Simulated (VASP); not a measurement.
# Tl (Im-3m) in VASP: notebook

Runs on Tl. Level: PBEsol. Tasks: single point, relaxation of cell and atoms.

Program: VASP 6.6.1. These are calculated values, not measurements. Logs are shortened: lines on timing, memory, paths and dates and some standing lists are left out, and cuts for length are marked.

**1. The cell of the first run**

Symmetry: Im-3m, No. 229, cubic system. Conventional cell: a = 3.225 Å, b = 3.225 Å, c = 3.225 Å, α = 90.00°, β = 90.00°, γ = 90.00°. Within 3.7 Å of Tl (site symmetry m-3m) lie 14 Tl at 2.79 to 3.23 Å.

**2. Single point, PBEsol**

INCAR reads:

```
PREC     = Accurate       # precision mode
ENCUT    = 520            # plane-wave cutoff, eV
EDIFF    = 1E-7           # SCF threshold, eV
ISMEAR   = 0              # smearing method
SIGMA    = 0.1            # smearing width, eV
LREAL    = F              # projectors in reciprocal space
LASPH    = T              # aspherical terms in the spheres
NELM     = 100            # most SCF steps
ALGO     = Normal         # electronic algorithm
ISIF     = 2              # what is computed and relaxed
LWAVE    = F              # write WAVECAR
LCHARG   = F              # write CHGCAR
GGA      = PS             # functional
NBANDS   = 12             # bands
```

KPOINTS reads:

```
Automatic mesh
0
Gamma
  8 8 8
```

POSCAR reads:

```
Tl
1.0
   -1.6125573276      1.6125573276      1.6125573276
    1.6125573276     -1.6125573276      1.6125573276
    1.6125573276      1.6125573276     -1.6125573276
Tl
1
Direct
    0.0000000000      0.0000000000      0.0000000000
```

Potentials or basis: VASP PAW PBE potentials, release 64 (Tl_d).

Run with:

```
cat potpaw_PBE.64/Tl_d/POTCAR > POTCAR
mpirun -np 1 vasp_std > vasp.out
```

OUTCAR:

```text
PREC = Accurate
   ENCUT = 520
   EDIFF = 1E-7
   ISMEAR = 0
   LREAL = F
   LASPH = T
   NELM = 100
   ISIF = 2
   GGA = PS

 ion  position               nearest neighbor table
   1  0.000  0.000  0.000-

  LATTYP: Found a body centered cubic cell.
 ALAT       =     3.2251146552

  Lattice vectors:

 A1 = (  -1.6125573276,   1.6125573276,   1.6125573276)
 A2 = (   1.6125573276,  -1.6125573276,   1.6125573276)
 A3 = (   1.6125573276,   1.6125573276,  -1.6125573276)

Analysis of symmetry for initial positions (statically):
=====================================================================
 Subroutine PRICEL returns:
 Original cell was already a primitive cell.

 Routine SETGRP: Setting up the symmetry group for a
 body centered cubic supercell.

 Subroutine GETGRP returns: Found 48 space group operations
 (whereof 48 operations were pure point group operations)
 out of a pool of 48 trial point group operations.

The static configuration has the point symmetry O_h .

Analysis of symmetry for dynamics (positions and initial velocities):
=====================================================================
 Subroutine PRICEL returns:
 Original cell was already a primitive cell.

 Routine SETGRP: Setting up the symmetry group for a
 body centered cubic supercell.

 Subroutine GETGRP returns: Found 48 space group operations
 (whereof 48 operations were pure point group operations)
 out of a pool of 48 trial point group operations.

The dynamic configuration has the point symmetry O_h .

 Subroutine INISYM returns: Found 48 space group operations
 (whereof 48 operations are pure point group operations),
 and found     1 'primitive' translations

----------------------------------------------------------------------------------------

                                     Primitive cell

  volume of cell :      16.7728

  direct lattice vectors                    reciprocal lattice vectors
    -1.612557328  1.612557328  1.612557328     0.000000000  0.310066496  0.310066496
     1.612557328 -1.612557328  1.612557328     0.310066496  0.000000000  0.310066496
     1.612557328  1.612557328 -1.612557328     0.310066496  0.310066496  0.000000000

  length of vectors
     2.793031222  2.793031222  2.793031222     0.438500244  0.438500244  0.438500244

  position of ions in fractional coordinates (direct lattice)
     0.000000000  0.000000000  0.000000000

  ion indices of the primitive-cell ions
   primitive index   ion index
                 1           1

----------------------------------------------------------------------------------------

 KPOINTS: Automatic mesh

Automatic generation of k-mesh.
 Grid dimensions read from file:
 generate k-points for:    8    8    8

 Generating k-lattice:

  Cartesian coordinates                     Fractional coordinates (reciprocal lattice)
     0.000000000  0.038758312  0.038758312     0.125000000  0.000000000  0.000000000
     0.038758312  0.000000000  0.038758312     0.000000000  0.125000000  0.000000000
     0.038758312  0.038758312  0.000000000     0.000000000  0.000000000  0.125000000

  Length of vectors
     0.054812530  0.054812530  0.054812530

  Shift w.r.t. Gamma in fractional coordinates (k-lattice)
     0.000000000  0.000000000  0.000000000

 Subroutine IBZKPT returns following result:
 ===========================================

 Found     29 irreducible k-points:

 Following reciprocal coordinates:
            Coordinates               Weight
  0.000000  0.000000  0.000000      1.000000
  0.125000  0.000000  0.000000     12.000000
  0.250000  0.000000  0.000000     12.000000
  0.375000  0.000000  0.000000     12.000000
  0.500000  0.000000  0.000000      6.000000
  0.125000  0.125000  0.000000     24.000000
[... 16 lines left out ...]
 -0.250000  0.250000  0.250000      6.000000
 -0.375000  0.375000  0.250000     24.000000
 [... further k-points ...]
   k-points           NKPTS =     29   k-points in BZ     NKDIM =     29   number of bands    NBANDS=     12
   number of dos      NEDOS =    301   number of ions     NIONS =      1
   total plane-waves  NPLWV =  13824
   dimension x,y,z NGX =    24 NGY =   24 NGZ =   24
   dimension x,y,z NGXF=    48 NGYF=   48 NGZF=   48
   ions per type =               1
   NGX,Y,Z   is equivalent  to a cutoff of  14.29, 14.29, 14.29 a.u.
   NGXF,Y,Z  is equivalent  to a cutoff of  28.57, 28.57, 28.57 a.u.
 SYSTEM =  unknown system
   PREC   = accura    normal or accurate (medium, high low for compatibility)
   ISTART =      0    job   : 0-new  1-cont  2-samecut
   ICHARG =      2    charge: 1-file 2-atom 10-const
   ISPIN  =      1    spin polarized calculation?
   LNONCOLLINEAR =      F non collinear calculations
   LSORBIT =      F    spin-orbit coupling
   LASPH  =      T    aspherical Exc in radial PAW
   ENCUT  =  520.0 eV  38.22 Ry    6.18 a.u.   5.19  5.19  5.19*2*pi/ulx,y,z
   NELM   =    100;   NELMIN=  2; NELMDL= -5     # of ELM steps
   EDIFF  = 0.1E-06   stopping-criterion for ELM
   LREAL  =      F    real-space projection
   EDIFFG = 0.1E-05   stopping-criterion for IOM
   NSW    =      0    number of steps for IOM
   IBRION =     -1    ionic relax: 0-MD 1-quasi-New 2-CG
   NFREE  =      0    steps in history (QN), initial steepest desc. (CG)
   ISIF   =      2    stress and relaxation
   ISYM   =      2    0-nonsym 1-usesym 2-fastsym
   POTIM  = 0.5000    time-step for ionic-motion
   TEBEG  =    0.0;   TEEND  =   0.0 temperature during run
   PSTRESS=    0.0 pullay stress
   NELECT =      13.0000    total number of electrons
   NUPDOWN=      -1.0000    fix difference up-down
   EMIN   =  10.00;   EMAX   =-10.00  energy-range for DOS
   EFERMI =   0.00;   METHOD = LEGACY
   ISMEAR =     0;   SIGMA  =   0.10  broadening in eV -4-tet -1-fermi 0-gaus
   EFERMI_NEDOS =   21; number of points for ismear=-14 and -15
   IALGO  =     38    algorithm
   IMIX   =      4    mixing-type and parameters
     AMIX     =   0.40;   BMIX     =  1.00
     AMIX_MAG =   1.60;   BMIX_MAG =  1.00
  volume/ion in A,a.u.               =      16.77       113.19
  Fermi-wavevector in a.u.,A,eV,Ry     =   1.503791  2.841753 30.768039  2.261387
  Thomas-Fermi vector in A             =   2.614855
   LORBIT       =      0    0 simple, 1 ext, 2 COOP (PROOUT), +10 PAW based schemes
   GGA     = PS    functional components
   LHFCALC =     F    Hartree Fock is set to
   AEXX    =    0.0000 exact exchange contribution
   IVDW    =     0    specifies the selected vdW correction
   LEPSILON=     F    determine dielectric tensor
   LRPA    =     F    only Hartree local field effects (RPA)
 non-spin polarized calculation
 Gauss-broadening in eV      SIGMA  =   0.10
  energy-cutoff  :      520.00
  volume of cell :       16.77
 maximum number of plane-waves:       466
 NGX is ok and might be reduce to    24
   NGX = 11   NGY = 11   NGZ = 11

 number of electron      13.0000003 magnetization

 Free energy of the ion-electron system (eV)
  ---------------------------------------------------
  ext. energy  EPLUGINS =         0.00000000
  ---------------------------------------------------
  free energy    TOTEN  =        -0.84352195 eV

  energy without entropy =       -0.84087166  energy(sigma->0) =       -0.84219680

 E-fermi :  14.5078     XC(G=0): -13.3106

 val. band max:       14.3542741510   @ k =  -0.3750   0.5000   0.2500
 cond. band min:      14.5439444680   @ k =   0.2500   0.2500   0.0000
 fundamental gap:      0.1896703169
 Fermi energy:        14.5078164928

 k-point     1 :       0.0000    0.0000    0.0000
  band No.  band energies     occupation
      1      -1.0781      2.00000
      2       0.6785      2.00000
      3       0.6785      2.00000
      4       0.6785      2.00000
      5       2.0642      2.00000
      6       2.0642      2.00000
      7      26.7767      0.00000
      8      26.7767      0.00000
      9      26.7767      0.00000
     10      32.1225      0.00000
     11      32.1225      0.00000
     12      32.1225      0.00000

 k-point     2 :       0.1250    0.0000    0.0000
  band No.  band energies     occupation
      1      -0.5615      2.00000
      2       0.5710      2.00000
      3       0.7532      2.00000
      4       0.9770      2.00000
      5       1.9576      2.00000
      6       2.0699      2.00000
      7      25.4324      0.00000
      8      26.5117      0.00000
      9      27.2644      0.00000
     10      29.1232      0.00000
     11      30.0723      0.00000
     12      30.1904      0.00000

 k-point     3 :       0.2500    0.0000    0.0000
  band No.  band energies     occupation
      1      -0.0574      2.00000
      2       0.3202      2.00000
      3       1.7600      2.00000
      4       1.8298      2.00000
      5       1.9365      2.00000
      6       2.0913      2.00000
      7      20.0524      0.00000
      8      24.5569      0.00000
      9      26.4873      0.00000
     10      28.4506      0.00000
     11      28.7607      0.00000
     12      31.2509      0.00000
[... 286 lines left out ...]
 k-point    23 :      -0.2500    0.2500    0.2500
  band No.  band energies     occupation
      1       0.7896      2.00000
      2       0.9178      2.00000
      3       1.2734      2.00000
      4       1.2734      2.00000
      5       1.6991      2.00000
      6       4.4246      2.00000
      7      21.0705      0.00000
      8      21.6307      0.00000
      9      21.6307      0.00000
     10      23.9011      0.00000
     11      33.8370      0.00000
     12      33.8370      0.00000

 k-point    24 :      -0.3750    0.3750    0.2500
  band No.  band energies     occupation
      1       0.3062      2.00000
      2       0.6729      2.00000
      3       1.2699      2.00000
      4       1.6814      2.00000
      5       2.5003      2.00000
      6       7.1765      2.00000
      7      16.1282      0.00000
      8      19.3396      0.00000
      9      21.6607      0.00000
     10      24.9638      0.00000
     11      31.1816      0.00000
     12      34.1744      0.00000

 [... further k-points ...]

------------------------ aborting loop because EDIFF is reached ----------------------------------------

  FORCE on cell =-STRESS in cart. coord.  units (eV):
  Direction    XX          YY          ZZ          XY          YZ          ZX
  --------------------------------------------------------------------------------------
  -------------------------------------------------------------------------------------
  Total        8.7339795      8.7339795      8.7339795      0.0000000      0.0000000      0.0000000
  in kB      834.2904459    834.2904459    834.2904459      0.0000000      0.0000000      0.0000000
  external PRESSURE =     834.2904459 kB  Pullay stress =       0.0000000 kB

 VOLUME and BASIS-vectors are now :
 -----------------------------------------------------------------------------
  energy-cutoff  :      520.00
  volume of cell :       16.77
      direct lattice vectors                 reciprocal lattice vectors
    -1.612557328  1.612557328  1.612557328     0.000000000  0.310066496  0.310066496
     1.612557328 -1.612557328  1.612557328     0.310066496  0.000000000  0.310066496
     1.612557328  1.612557328 -1.612557328     0.310066496  0.310066496  0.000000000

 POSITION                                       TOTAL-FORCE (eV/Angst)
 -----------------------------------------------------------------------------------
      0.00000      0.00000      0.00000         0.000000     -0.000000      0.000000
 -----------------------------------------------------------------------------------
    total drift:                               -0.000000     -0.000000      0.000000

  FREE ENERGIE OF THE ION-ELECTRON SYSTEM (eV)
  ---------------------------------------------------
  free  energy   TOTEN  =        -0.8435219463 eV

  energy  without entropy=       -0.8408716635  energy(sigma->0) =       -0.84219680
```

Wall time 7.6 s (1 thread of AMD EPYC 9R45 (Zen 5), shared host); peak memory 0.11 GiB.

What came out:

```yaml
Free_energy: -0.8435 eV
Pressure: 83.4 GPa
```

Levels at points of the mesh, in eV from the Fermi level:
| k point | band 2 | band 3 | band 4 | band 5 | band 6 | band 7 | band 8 | band 9 | band 10 | band 11 |
| --- | --- | --- | --- | --- | --- | --- | --- | --- | --- | --- |
| (0.00, 0.00, 0.00) | -13.83 | -13.83 | -13.83 | -12.44 | -12.44 | 12.27 | 12.27 | 12.27 | 17.61 | 17.61 |
| (0.50, 0.00, 0.00) | -14.52 | -12.54 | -12.37 | -11.43 | -6.11 | -4.65 | 7.58 | 7.94 | 15.14 | 15.58 |
| (0.50, 0.50, 0.50) | -14.90 | -11.68 | -11.68 | -11.68 | 0.61 | 0.61 | 0.61 | 2.12 | 8.78 | 8.78 |

Caveat: the PAW data sets were made with another functional, which shifts forces and pressure a little; spin-orbit coupling is left out, which moves the levels of the heavy elements.

**3. Single point, PBEsol**

This run uses another cell than the first one, of 28.69 Å³/atom, 1.710 times its volume.

INCAR reads:

```
SYSTEM = Tl
PREC = Accurate
ENCUT = 520
EDIFF = 1E-7
ISMEAR = 0
SIGMA = 0.1
LREAL = .False.
LASPH = .True.
NELM = 100
ALGO = Normal
ISIF = 2
LWAVE = .False.
LCHARG = .False.
GGA = PS
NBANDS = 12
```

KPOINTS reads:

```
regular mesh
0
Gamma
  8 8 8
  0 0 0
```

POSCAR reads:

```
Tl
1.0
   -1.9284864977      1.9284864977      1.9284864977
    1.9284864977     -1.9284864977      1.9284864977
    1.9284864977      1.9284864977     -1.9284864977
Tl
1
Direct
    0.0000000000      0.0000000000      0.0000000000
```

Potentials or basis: VASP PAW PBE potentials, release 64 (Tl_d).

Run with:

```
cat potpaw_PBE.64/Tl_d/POTCAR > POTCAR
mpirun -np 1 vasp_std > vasp.out
```

It took 11 s on 1 thread of AMD EPYC 9R45 (Zen 5), shared host; peak memory 0.12 GiB.

Results (log left out):

```
Free energy : -2.6076 eV
Pressure    : 0.1 GPa
```

Levels at points of the mesh, in eV from the Fermi level:
| k point | band 4 | band 5 | band 6 | band 7 | band 8 | band 9 |
| --- | --- | --- | --- | --- | --- | --- |
| (0.00, 0.00, 0.00) | -11.16 | -11.16 | -10.03 | 10.82 | 10.82 | 10.82 |
| (0.50, 0.00, 0.00) | -11.15 | -10.87 | -5.00 | -2.74 | 5.82 | 7.15 |
| (0.50, 0.50, 0.50) | -10.94 | -10.94 | -1.58 | 1.43 | 1.43 | 1.43 |

Caveat: the PAW data sets were made with another functional, which shifts forces and pressure a little; spin-orbit coupling is left out, which moves the levels of the heavy elements.

**4. Relaxation of cell and atoms, PBEsol**

INCAR reads:

```
SYSTEM = Tl
  PREC = Accurate
  ENCUT = 600
  EDIFF = 1E-7
  ISMEAR = 0
  SIGMA = 0.1
  LREAL = .False.
  LASPH = .True.
  NELM = 100
  ALGO = Normal
  ISIF = 3
  LWAVE = .False.
  LCHARG = .False.
  GGA = PS
  IBRION = 2
  NSW = 80
  EDIFFG = -0.05
```

KPOINTS is that of step 3.

POSCAR reads:

```
Tl
1.0
   -1.6125573276      1.6125573276      1.6125573276
    1.6125573276     -1.6125573276      1.6125573276
    1.6125573276      1.6125573276     -1.6125573276
Tl
1
Direct
    0.0000000000      0.0000000000      0.0000000000
```

Run with:

```
cat potpaw_PBE.64/Tl_d/POTCAR > POTCAR
mpirun -np 1 vasp_std > vasp.out
```

Wall time 19 s (1 thread of AMD EPYC 9R45 (Zen 5), shared host); peak memory 0.1 GiB.

It converged, with:

| Property | Result |
| --- | --- |
| Free energy | -2.6028 eV |
| Relaxed volume | 28.79 Å³/atom |
| Relaxed cell | a = 3.344 Å, b = 3.344 Å, c = 3.344 Å, α = 109.47°, β = 109.47°, γ = 109.47° |
| Space group after relaxing (to 0.05 Å) | Im-3m (No. 229) |
| Energy gained by relaxing | 1759.1 meV/atom |
| Ionic steps | 3 |
| Pressure after relaxing | 0.0 GPa |

Step by step:
```
step  energy change (eV)  largest force (eV/Å)  pressure (GPa)  volume (Å³)
   1              0.0000                0.0000           83.55        16.77
   2             -1.2390                0.0000           -4.94        48.23
   3             -1.7591                0.0000            0.04        28.79
```

Final structure:
```
Tl
1.0
    -1.93082    1.93082    1.93082
     1.93082   -1.93082    1.93082
     1.93082    1.93082   -1.93082
Tl
1
Direct
  0.00000 0.00000 0.00000
```

Levels at points of the mesh, in eV from the Fermi level:
```
           k point  band 2  band 3  band 4  band 5  band 6  band 7  band 8  band 9  band 10
(0.00, 0.00, 0.00)  -11.58  -11.58  -11.15  -11.15  -10.00   10.78   10.78   10.78    12.32
(0.50, 0.00, 0.00)  -11.74  -11.18  -11.15  -10.87   -5.01   -2.72    5.81    7.14    10.06
(0.50, 0.50, 0.50)  -11.79  -10.94  -10.94  -10.94   -1.60    1.43    1.43    1.43     6.49
```

Caveat: the volume moved by over 15 % at a fixed basis, so the end points are rough; the PAW data sets were made with another functional, which shifts forces and pressure a little; spin-orbit coupling is left out, which moves the levels of the heavy elements.

(Part 1 of 2 ends here.)
